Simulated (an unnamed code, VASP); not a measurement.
## SiC: VASP beside the unnamed code

```xyz
12
Lattice="1.5389 -2.6675 0.0000 1.5389 2.6675 0.0000 0.0000 0.0000 15.1219" Properties=species:S:1:pos:R:3 pbc="T T T"
Si    1.5389    1.7784   12.9704
Si    1.5389   -1.7784    5.4094
Si    1.5389   -0.0006    7.9315
Si    1.5389    0.0006    0.3706
Si    1.5389   -1.7789   10.4526
Si    1.5389    1.7789    2.8917
C     1.5389   -0.0010    9.8264
C     1.5389    0.0010    2.2655
C     1.5389    1.7786   14.8600
C     1.5389   -1.7786    7.2991
C     1.5389   -1.7787   12.3424
C     1.5389    1.7787    4.7814
```

Alike in both runs: functional PBE; k mesh 10 × 10 × 2; occupations fermi-dirac, width 0.02 eV; no spin polarisation.

The unnamed code relaxed the structure, and its values are those at the end. VASP's run is a single point on that final structure, the one shown.

```csv
,VASP,unnamed code
version,VASP 6.6.1,unnamed code
potentials or method,"VASP PAW PBE potentials, release 64 (Si, C)","plane-wave PAW, scalar-relativistic"
plane-wave cutoff (eV),520,420
valence electrons in the cell,48,48
```

```csv
,VASP,unnamed code,unnamed code less VASP
gap on the k mesh at the Fermi level (eV),2.02,2.02,+0.002
pressure (GPa),3.2,3.2,+0.06
```

The unnamed code's warnings: stress scf threshold loose.

Run times:

- unnamed code: 42 s of wall time on 1 thread of an AMD EPYC 9R14 (Zen 4), started by `dft run input.yaml --threads 1 --pin off --max-ram 3072MiB --backend cpu --events-out ev --progress --plain --runs-dir out`.

Each time is that of a single run on a shared host, so it is rough. The unnamed code's time covers its whole relaxation, of 4 steps. The unnamed code was a development build.
